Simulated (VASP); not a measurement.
Wanted: the native input for a VASP 6.6.1 run.

```
Task                   : single point
Functional             : LDA
Potentials or basis    : VASP PAW LDA potentials, release 64 (Si)
Cutoff                 : 520 eV
k mesh                 : 12 × 12 × 6
Occupations            : gaussian, width 0.03 eV
Spin                   : no spin polarisation
Dipole correction      : no
Further INCAR settings : ALGO = Normal; EDIFF = 1e-06; NBANDS = 16
```

The structure of Si lies in POSCAR:

```
Si
1.0
    3.7522730523      0.0000000000      0.0000000000
   -1.8761365262      3.2495637852      0.0000000000
    0.0000000000      0.0000000000      6.4554105591
Si
4
Direct
    0.3333333333      0.6666666667      0.0391837161
    0.6666666667      0.3333333333      0.5391837161
    0.3333333333      0.6666666667      0.4608162839
    0.6666666667      0.3333333333      0.9608162839
```

This isn't the form of Si at room conditions, which is diamond.

This cell differs from its parent crystal: atoms shifted along a free coordinate, c/a of the conventional cell at fixed volume 1.7204.

The input as run:

INCAR

```
PREC = Accurate
ENCUT = 520
EDIFF = 1E-6
ISMEAR = 0
SIGMA = 0.03
LREAL = False
LASPH = True
NELM = 60
ALGO = Normal
ISIF = 2
LWAVE = False
LCHARG = False
NBANDS = 16
```

KPOINTS

```
Automatic mesh
0
Gamma
  12 12 6
```

Potentials or basis: VASP PAW LDA potentials, release 64 (Si).

Run with:

```bash
$ cat potpaw_LDA.64/Si/POTCAR > POTCAR
$ mpirun -np 1 vasp_std > vasp.out
```

Results of the run:

```
Pressure               : 4.6 GPa
Largest force          : 2.223 eV/Å
Band gap on the k mesh : zero (bands 8 and 9 overlap by 0.93 eV)
```

Caveat: the stress differs along the axes, from -9 to 12 GPa; forces of over 1 eV/Å act on the atoms, so gaps and moduli don't describe the material at rest.

Wall time 38 s on 1 thread of AMD EPYC 9R45 96-Core Processor (Zen 5) (shared host), peak memory 0.16 GiB.
